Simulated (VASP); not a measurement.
Wanted: the native input for a VASP 6.6.1 run.

* Task: single point
* Functional: revPBE
* Potentials or basis: VASP PAW PBE potentials, release 64 (Ba_sv)
* Cutoff: 520 eV
* k mesh: 9 × 9 × 5
* Occupations: fermi-dirac, width 0.1 eV
* Spin: no spin polarisation
* Dipole correction: no
* Further INCAR settings: ALGO = Normal; EDIFF = 1e-07; NBANDS = 17

The structure of Ba lies in POSCAR:

```
Ba
1.0
    4.4420173974      0.0000000000      0.0000000000
   -2.2210086987      3.8468999102      0.0000000000
    0.0000000000      0.0000000000      7.2873733937
Ba
2
Direct
    0.3333333333      0.6666666667      0.2500000000
    0.6666666667      0.3333333333      0.7500000000
```

This isn't the form of Ba at room conditions, which is bcc.

One way to write it, as run:

INCAR

```
PREC = Accurate
ENCUT = 520
EDIFF = 1E-7
ISMEAR = -1
SIGMA = 0.1
LREAL = False
LASPH = True
NELM = 100
ALGO = Normal
ISIF = 2
LWAVE = False
LCHARG = True
GGA = RE
LELF = True
LVHAR = True
NBANDS = 17
```

KPOINTS

```
regular mesh
0
Gamma
  9 9 5
```

Potentials or basis: VASP PAW PBE potentials, release 64 (Ba_sv).

Launch:

```bash
$ cat potpaw_PBE.64/Ba_sv/POTCAR > POTCAR
$ mpirun -np 1 vasp_std > vasp.out
```

It gave:

```
Pressure               : 0.8 GPa
Band gap on the k mesh : zero (bands 10 and 11 overlap by 0.33 eV)
```

Caveat: the PAW data sets were made with another functional, which shifts forces and pressure a little; spin-orbit coupling is left out, which moves the levels of the heavy elements.

Run time: 94 s on 1 thread of Oxide Virtual Turin-like Processor, with other jobs on the host, peak memory 0.23 GiB.
